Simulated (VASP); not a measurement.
# Ti7SiO15 (a cell with a defect) in VASP: notebook

Ti7SiO15 (a cell with a defect) is run at these levels: PBE; tasks: single point.

Program: VASP 6.6.1. These are calculated values, not measurements. Logs are shortened: lines on timing, memory, paths and dates and some standing lists are left out, and cuts for length are marked.

**1. The cell of the first run**

The cell holds a defect, 23 atoms: a = 6.567 Å, b = 6.567 Å, c = 5.927 Å, α = 90.00°, β = 90.00°, γ = 90.00°.

**2. Single point, PBE**

Input file INCAR:

```
PREC = Accurate ; ENCUT = 520
EDIFF = 1E-6 ; ISMEAR = -1
SIGMA = 0.01 ; LREAL = F
LASPH = T ; NELM = 120
ALGO = Normal ; ISIF = 2
LWAVE = F ; LCHARG = F
GGA = PE ; NBANDS = 106
NELECT = 176.0 ; GGA_COMPAT = F
```

Input file KPOINTS:

```
Automatic mesh
0
Gamma
  1 1 1
  0.25 0.25 0.25
```

Input file POSCAR:

```
Ti7SiO15
1.0
    4.6435389800      4.6435389800      0.0000000000
   -4.6435389800      4.6435389800      0.0000000000
    0.0000000000      0.0000000000      5.9273749100
Ti Si O
7 1 15
Direct
   -0.0170665090      0.5061699730      0.0002814062
    0.5323802623     -0.0092738535      0.0101820791
    0.0152254563      0.0083500968      0.2606669940
   -0.0208294795      0.5106718195      0.4961844062
    0.4891757149     -0.0045726977      0.5049273996
    0.0118053278      0.0026424889      0.7602198390
    0.4813801520      0.4945061320      0.7271389216
    0.4350173453      0.4948910755      0.2891590335
    0.1900473979      0.4964955630      0.2533740522
    0.6987287097      0.0012468938      0.2455560888
   -0.0001630222      0.1929978415     -0.0046659778
   -0.0055154054      0.8027973957     -0.0090294609
    0.5139886863      0.4920640291      0.0325201296
    0.3189023515     -0.0040804008      0.2225804880
    0.8153678727      0.4991644326      0.2550204809
    0.2061106850      0.5012019949      0.7569802937
    0.6902531698     -0.0013413261      0.7447128058
    0.0083272694      0.1909567259      0.4976833834
    0.4896740417      0.6864338845      0.4713017217
    0.0065333790      0.8072353901      0.4937015195
    0.4870285379      0.3059700815      0.4738875206
    0.3173433035     -0.0032132820      0.7550556643
    0.8006989962      0.4954990170      0.7464786802
```

Potentials or basis: VASP PAW PBE potentials, release 64 (Ti_sv, Si, O).

Started as:

```
> cat potpaw_PBE.64/Ti_sv/POTCAR potpaw_PBE.64/Si/POTCAR potpaw_PBE.64/O/POTCAR > POTCAR
> mpirun -np 1 vasp_std > vasp.out
```

OUTCAR:

```text
PREC = Accurate
   ENCUT = 520
   EDIFF = 1E-6
   ISMEAR = -1
   LREAL = F
   LASPH = T
   NELM = 120
   ISIF = 2
   GGA = PE
   NELECT = 176.0

 ion  position               nearest neighbor table
   1  0.983  0.506  0.000-  15 1.87  23 1.92  12 1.95   9 2.03  16 2.06  11 2.06
   2  0.532  0.991  0.010-  10 1.77  14 1.88  17 1.89  22 2.07
   3  0.015  0.008  0.261-  18 1.85  20 1.91  11 1.99  14 2.01  10 2.08  12 2.10
   4  0.979  0.511  0.496-  15 1.79  23 1.89  20 1.96   9 2.00  18 2.11  16 2.15
   5  0.489  0.995  0.505-  22 1.86  17 1.94  14 2.01  19 2.04  21 2.05  10 2.06
   6  0.012  0.003  0.760-  11 1.87  12 1.90  18 1.99  22 2.01  20 2.04  17 2.11
   7  0.481  0.495  0.727-  16 1.82  13 1.82  21 1.95  19 1.97  23 2.10   8 2.61
   8  0.435  0.495  0.289-  13 1.61   9 1.62  21 1.69  19 1.70  15 2.51   7 2.61
   9  0.190  0.496  0.253-   8 1.62   4 2.00   1 2.03
  10  0.699  0.001  0.246-   2 1.77   5 2.06   3 2.08
  11  1.000  0.193  0.995-   6 1.87   3 1.99   1 2.06
  12  0.994  0.803  0.991-   6 1.90   1 1.95   3 2.10
  13  0.514  0.492  0.033-   8 1.61   7 1.82
  14  0.319  0.996  0.223-   2 1.88   3 2.01   5 2.01
  15  0.815  0.499  0.255-   4 1.79   1 1.87   8 2.51
  16  0.206  0.501  0.757-   7 1.82   1 2.06   4 2.15
  17  0.690  0.999  0.745-   2 1.89   5 1.94   6 2.11
  18  0.008  0.191  0.498-   3 1.85   6 1.99   4 2.11
  19  0.490  0.686  0.471-   8 1.70   7 1.97   5 2.04
  20  0.007  0.807  0.494-   3 1.91   4 1.96   6 2.04
  21  0.487  0.306  0.474-   8 1.69   7 1.95   5 2.05
  22  0.317  0.997  0.755-   5 1.86   6 2.01   2 2.07
  23  0.801  0.495  0.746-   4 1.89   1 1.92   7 2.10

  LATTYP: Found a simple tetragonal cell.
 ALAT       =     6.5669558029
 C/A-ratio  =     0.9026061828

  Lattice vectors:

 A1 = (   4.6435389800,   4.6435389800,   0.0000000000)
 A2 = (  -4.6435389800,   4.6435389800,   0.0000000000)
 A3 = (   0.0000000000,   0.0000000000,   5.9273749100)

Analysis of symmetry for initial positions (statically):
=====================================================================
 Subroutine PRICEL returns:
 Original cell was already a primitive cell.

 Routine SETGRP: Setting up the symmetry group for a
 simple tetragonal supercell.

 Subroutine GETGRP returns: Found  1 space group operations
 (whereof  1 operations were pure point group operations)
 out of a pool of 16 trial point group operations.

The static configuration has the point symmetry C_1 .

Analysis of symmetry for dynamics (positions and initial velocities):
=====================================================================
 Subroutine PRICEL returns:
 Original cell was already a primitive cell.

 Routine SETGRP: Setting up the symmetry group for a
 simple tetragonal supercell.

 Subroutine GETGRP returns: Found  1 space group operations
 (whereof  1 operations were pure point group operations)
 out of a pool of 16 trial point group operations.

The dynamic configuration has the point symmetry C_1 .

 Subroutine INISYM returns: Found  1 space group operations
 (whereof  1 operations are pure point group operations),
 and found     1 'primitive' translations

----------------------------------------------------------------------------------------

                                     Primitive cell

  volume of cell :     255.6175

  direct lattice vectors                    reciprocal lattice vectors
     4.643538980  4.643538980  0.000000000     0.107676495  0.107676495  0.000000000
    -4.643538980  4.643538980  0.000000000    -0.107676495  0.107676495  0.000000000
     0.000000000  0.000000000  5.927374910     0.000000000  0.000000000  0.168708748

  length of vectors
     6.566955803  6.566955803  5.927374910     0.152277559  0.152277559  0.168708748

  position of ions in fractional coordinates (direct lattice)
     0.982933491  0.506169973  0.000281406
     0.532380262  0.990726147  0.010182079
     0.015225456  0.008350097  0.260666994
     0.979170520  0.510671819  0.496184406
     0.489175715  0.995427302  0.504927400
     0.011805328  0.002642489  0.760219839
[... 15 lines left out ...]
     0.317343304  0.996786718  0.755055664
     0.800698996  0.495499017  0.746478680

  ion indices of the primitive-cell ions
   primitive index   ion index
                 1           1
                 2           2
                 3           3
                 4           4
                 5           5
                 6           6
[... 15 lines left out ...]
                22          22
                23          23

----------------------------------------------------------------------------------------

 KPOINTS: Automatic mesh

Automatic generation of k-mesh.
 Grid dimensions read from file:
 generate k-points for:    1    1    1

 Generating k-lattice:

  Cartesian coordinates                     Fractional coordinates (reciprocal lattice)
     0.107676495  0.107676495  0.000000000     1.000000000  0.000000000  0.000000000
    -0.107676495  0.107676495  0.000000000     0.000000000  1.000000000  0.000000000
     0.000000000  0.000000000  0.168708748     0.000000000  0.000000000  1.000000000

  Length of vectors
     0.152277559  0.152277559  0.168708748

  Shift w.r.t. Gamma in fractional coordinates (k-lattice)
     0.250000000  0.250000000  0.250000000

 Subroutine IBZKPT returns following result:
 ===========================================

 Found      4 irreducible k-points:

 Following reciprocal coordinates:
            Coordinates               Weight
  0.250000  0.250000  0.250000      2.000000
 -0.250000  0.250000  0.250000      2.000000
 -0.250000 -0.250000  0.250000      2.000000
  0.250000 -0.250000  0.250000      2.000000
   k-points           NKPTS =      4   k-points in BZ     NKDIM =      4   number of bands    NBANDS=    106
   number of dos      NEDOS =    301   number of ions     NIONS =     23
   total plane-waves  NPLWV = 120000
   dimension x,y,z NGX =    50 NGY =   50 NGZ =   48
   dimension x,y,z NGXF=   100 NGYF=  100 NGZF=   96
   ions per type =               7   1  15
   NGX,Y,Z   is equivalent  to a cutoff of  12.66, 12.66, 13.46 a.u.
   NGXF,Y,Z  is equivalent  to a cutoff of  25.32, 25.32, 26.93 a.u.
 SYSTEM =  unknown system
   PREC   = accura    normal or accurate (medium, high low for compatibility)
   ISTART =      0    job   : 0-new  1-cont  2-samecut
   ICHARG =      2    charge: 1-file 2-atom 10-const
   ISPIN  =      1    spin polarized calculation?
   LNONCOLLINEAR =      F non collinear calculations
   LSORBIT =      F    spin-orbit coupling
   LASPH  =      T    aspherical Exc in radial PAW
   ENCUT  =  520.0 eV  38.22 Ry    6.18 a.u.  12.21 12.21 11.02*2*pi/ulx,y,z
   NELM   =    120;   NELMIN=  2; NELMDL= -5     # of ELM steps
   EDIFF  = 0.1E-05   stopping-criterion for ELM
   LREAL  =      F    real-space projection
   EDIFFG = 0.1E-04   stopping-criterion for IOM
   NSW    =      0    number of steps for IOM
   IBRION =     -1    ionic relax: 0-MD 1-quasi-New 2-CG
   NFREE  =      0    steps in history (QN), initial steepest desc. (CG)
   ISIF   =      2    stress and relaxation
   ISYM   =      2    0-nonsym 1-usesym 2-fastsym
   POTIM  = 0.5000    time-step for ionic-motion
   TEBEG  =    0.0;   TEEND  =   0.0 temperature during run
   PSTRESS=    0.0 pullay stress
   NELECT =     176.0000    total number of electrons
   NUPDOWN=      -1.0000    fix difference up-down
   EMIN   =  10.00;   EMAX   =-10.00  energy-range for DOS
   EFERMI =   0.00;   METHOD = LEGACY
   ISMEAR =    -1;   SIGMA  =   0.01  broadening in eV -4-tet -1-fermi 0-gaus
   EFERMI_NEDOS =   21; number of points for ismear=-14 and -15
   IALGO  =     38    algorithm
   IMIX   =      4    mixing-type and parameters
     AMIX     =   0.40;   BMIX     =  1.00
     AMIX_MAG =   1.60;   BMIX_MAG =  1.00
  volume/ion in A,a.u.               =      11.11        75.00
  Fermi-wavevector in a.u.,A,eV,Ry     =   1.445602  2.731792 28.432996  2.089766
  Thomas-Fermi vector in A             =   2.563766
   LORBIT       =      0    0 simple, 1 ext, 2 COOP (PROOUT), +10 PAW based schemes
   GGA     = PE    functional components
   LHFCALC =     F    Hartree Fock is set to
   AEXX    =    0.0000 exact exchange contribution
   IVDW    =     0    specifies the selected vdW correction
   LEPSILON=     F    determine dielectric tensor
   LRPA    =     F    only Hartree local field effects (RPA)
 non-spin polarized calculation
  energy-cutoff  :      520.00
  volume of cell :      255.62
 maximum number of plane-waves:      6869
 NGX is ok and might be reduce to    50
   NGX = 25   NGY = 25   NGZ = 23

 number of electron     176.0000010 magnetization

 Free energy of the ion-electron system (eV)
  ---------------------------------------------------
  ext. energy  EPLUGINS =         0.00000000
  ---------------------------------------------------
  free energy    TOTEN  =      -212.10263881 eV

  energy without entropy =     -212.10263881  energy(sigma->0) =     -212.10263881

 E-fermi :   4.1191     XC(G=0): -10.8121

 val. band max:        3.7962369051   @ k =  -0.2500  -0.2500   0.2500
 cond. band min:       5.7418118689   @ k =   0.2500   0.2500   0.2500
 fundamental gap:      1.9455749638
 Fermi energy:         4.1190518745

 k-point     1 :       0.2500    0.2500    0.2500
  band No.  band energies     occupation
      1     -53.1880      2.00000
      2     -53.1193      2.00000
      3     -52.6878      2.00000
      4     -52.3688      2.00000
      5     -52.3350      2.00000
      6     -52.2254      2.00000
[... 92 lines left out ...]
     99       7.3249      0.00000
    100       7.3672      0.00000

 k-point     2 :      -0.2500    0.2500    0.2500
  band No.  band energies     occupation
      1     -53.1880      2.00000
      2     -53.1193      2.00000
      3     -52.6878      2.00000
      4     -52.3688      2.00000
      5     -52.3350      2.00000
      6     -52.2254      2.00000
[... 92 lines left out ...]
     99       7.2693      0.00000
    100       7.3558      0.00000

 k-point     3 :      -0.2500   -0.2500    0.2500
  band No.  band energies     occupation
      1     -53.1880      2.00000
      2     -53.1193      2.00000
      3     -52.6878      2.00000
      4     -52.3688      2.00000
      5     -52.3350      2.00000
      6     -52.2254      2.00000
[... 92 lines left out ...]
     99       7.2677      0.00000
    100       7.3467      0.00000

 k-point     4 :       0.2500   -0.2500    0.2500
  band No.  band energies     occupation
      1     -53.1880      2.00000
      2     -53.1193      2.00000
      3     -52.6878      2.00000
      4     -52.3688      2.00000
      5     -52.3350      2.00000
      6     -52.2254      2.00000
[... 92 lines left out ...]
     99       7.2992      0.00000
    100       7.3703      0.00000
 [bands above 100 left out]

------------------------ aborting loop because EDIFF is reached ----------------------------------------

  FORCE on cell =-STRESS in cart. coord.  units (eV):
  Direction    XX          YY          ZZ          XY          YZ          ZX
  --------------------------------------------------------------------------------------
  -------------------------------------------------------------------------------------
  Total      -15.8289372    -15.9133800    -12.0782734      4.9292567      0.3084178     -0.1166991
  in kB      -99.2137247    -99.7430010    -75.7050505     30.8959412      1.9331226     -0.7314547
  external PRESSURE =     -91.5539254 kB  Pullay stress =       0.0000000 kB

 VOLUME and BASIS-vectors are now :
 -----------------------------------------------------------------------------
  energy-cutoff  :      520.00
  volume of cell :      255.62
      direct lattice vectors                 reciprocal lattice vectors
     4.643538980  4.643538980  0.000000000     0.107676495  0.107676495  0.000000000
    -4.643538980  4.643538980  0.000000000    -0.107676495  0.107676495  0.000000000
     0.000000000  0.000000000  5.927374910     0.000000000  0.000000000  0.168708748

 POSITION                                       TOTAL-FORCE (eV/Angst)
 -----------------------------------------------------------------------------------
      2.21387      6.91471      0.00167         0.018792     -0.103243      0.088320
     -2.12835      7.07260      0.06035        -0.092577     -0.128498     -0.164020
      0.03193      0.10947      1.54507        -0.076611     -0.193732     -0.162203
      2.17549      6.91814      2.94107         0.150964     -0.021330      0.133477
     -2.35080      6.89381      2.99289        -0.056452     -0.040171     -0.084448
      0.04255      0.06709      4.50611        -0.004854     -0.099899     -0.183509
[... 15 lines left out ...]
     -3.15502      6.10221      4.47550         0.011487     -0.010753      0.119461
      1.41721      6.01895      4.42466        -0.141736     -0.061668      0.007919
 -----------------------------------------------------------------------------------
    total drift:                                0.000569      0.000270      0.000245

  FREE ENERGIE OF THE ION-ELECTRON SYSTEM (eV)
  ---------------------------------------------------
  free  energy   TOTEN  =      -212.1026388071 eV

  energy  without entropy=     -212.1026388071  energy(sigma->0) =     -212.10263881
```

Wall time 5 min (1 thread of Intel Xeon 8481C, shared host); peak memory 0.37 GiB.

Results:

| Quantity | Value |
| --- | --- |
| Free energy | -212.1026 eV |
| Largest force | 0.264 eV/Å |

Forces in eV/Å, atoms in the order of the input:
```
Ti   0.019 -0.103  0.088
Ti  -0.093 -0.128 -0.164
Ti  -0.077 -0.194 -0.162
Ti   0.151 -0.021  0.133
Ti  -0.056 -0.040 -0.084
Ti  -0.005 -0.100 -0.184
Ti   0.003  0.059  0.108
Si   0.009  0.083  0.035
O   -0.056  0.016 -0.028
O    0.138  0.124  0.084
O   -0.032  0.069  0.050
O    0.016  0.066  0.137
O    0.025  0.049 -0.014
O    0.049  0.053  0.147
O    0.007  0.007 -0.165
O   -0.015 -0.044 -0.240
O    0.074  0.076 -0.031
O   -0.095  0.158  0.073
O   -0.034  0.004  0.028
O   -0.001  0.031  0.109
O    0.102 -0.090 -0.047
O    0.011 -0.011  0.119
O   -0.142 -0.062  0.008
```

Caveat: the cell carries a net charge on a neutralising background, which shifts energy and pressure; the cell is charged against a uniform background, so pressure and absolute levels hang on convention.

**3. Single point, PBE**

Input file INCAR:

```
SYSTEM = Ti7SiO15
PREC = Accurate
ENCUT = 520
EDIFF = 1E-6
ISMEAR = -1
SIGMA = 0.01
LREAL = .False.
LASPH = .True.
NELM = 120
ALGO = Normal
ISIF = 2
LWAVE = .False.
LCHARG = .True.
GGA = PE
LELF = .True.
LVHAR = .True.
NELECT = 176.0
NBANDS = 106
GGA_COMPAT = .False.
```

Input file KPOINTS:

```
Automatic mesh
0
Gamma
  2 2 2
  0.5 0.5 0.5
```

Input file POSCAR:

```
Ti7SiO15
1.0
    4.6435389800      4.6435389800      0.0000000000
   -4.6435389800      4.6435389800      0.0000000000
    0.0000000000      0.0000000000      5.9273749100
Ti Si O
7 1 15
Direct
   -0.0170664200      0.5061699700      0.0002814300
    0.5323802000     -0.0092738900      0.0101821500
    0.0152255000      0.0083500800      0.2606669100
   -0.0208295200      0.5106718300      0.4961843600
    0.4891757100     -0.0045726200      0.5049273800
    0.0118052800      0.0026424800      0.7602197800
    0.4813801700      0.4945061900      0.7271390000
    0.4350173300      0.4948911600      0.2891590200
    0.1900474400      0.4964955000      0.2533740600
    0.6987286600      0.0012469500      0.2455561300
   -0.0001629800      0.1929977900     -0.0046659500
   -0.0055153900      0.8027973100     -0.0090294500
    0.5139886400      0.4920640000      0.0325202100
    0.3189024200     -0.0040804200      0.2225805400
    0.8153679300      0.4991644200      0.2550205600
    0.2061106400      0.5012019500      0.7569803200
    0.6902531400     -0.0013413200      0.7447127500
    0.0083273000      0.1909568000      0.4976833700
    0.4896740500      0.6864339200      0.4713016900
    0.0065333800      0.8072353800      0.4937015200
    0.4870285600      0.3059700400      0.4738875700
    0.3173433000     -0.0032131900      0.7550556800
    0.8006989900      0.4954990100      0.7464786700
```

Potentials or basis: VASP PAW PBE potentials, release 64 (Ti_sv, Si, O).

Started as:

```
> cat potpaw_PBE.64/Ti_sv/POTCAR potpaw_PBE.64/Si/POTCAR potpaw_PBE.64/O/POTCAR > POTCAR
> mpirun -np 1 vasp_std > vasp.out
```

Run time: 3.2 min. Hardware: 1 thread of Oxide Virtual Turin-like, shared host; peak memory 0.34 GiB.

The run converged. Its results:

| Quantity | Value |
| --- | --- |
| Free energy | -212.1026 eV |
| Largest force | 0.264 eV/Å |

Forces on the atoms (eV/Å):
```
Ti   0.019 -0.103  0.088
Ti  -0.093 -0.128 -0.164
Ti  -0.077 -0.194 -0.162
Ti   0.151 -0.021  0.133
Ti  -0.056 -0.040 -0.084
Ti  -0.005 -0.100 -0.184
Ti   0.003  0.059  0.108
Si   0.009  0.083  0.035
O   -0.056  0.016 -0.028
O    0.138  0.124  0.084
O   -0.032  0.069  0.050
O    0.016  0.066  0.137
O    0.025  0.049 -0.014
O    0.049  0.053  0.147
O    0.007  0.007 -0.165
O   -0.015 -0.044 -0.240
O    0.074  0.076 -0.031
O   -0.095  0.158  0.073
O   -0.034  0.004  0.028
O   -0.001  0.031  0.109
O    0.102 -0.090 -0.047
O    0.011 -0.011  0.119
O   -0.142 -0.062  0.008
```

Levels at points of the mesh, in eV from the Fermi level:
| k point | band 85 | band 86 | band 87 | band 88 | band 89 | band 90 | band 91 | band 92 |
| --- | --- | --- | --- | --- | --- | --- | --- | --- |
| (0.25, 0.25, 0.25) | -0.76 | -0.67 | -0.52 | -0.36 | 1.62 | 2.00 | 2.30 | 2.46 |

Caveat: the cell carries a net charge on a neutralising background, which shifts energy and pressure; the cell is charged against a uniform background, so pressure and absolute levels hang on convention.
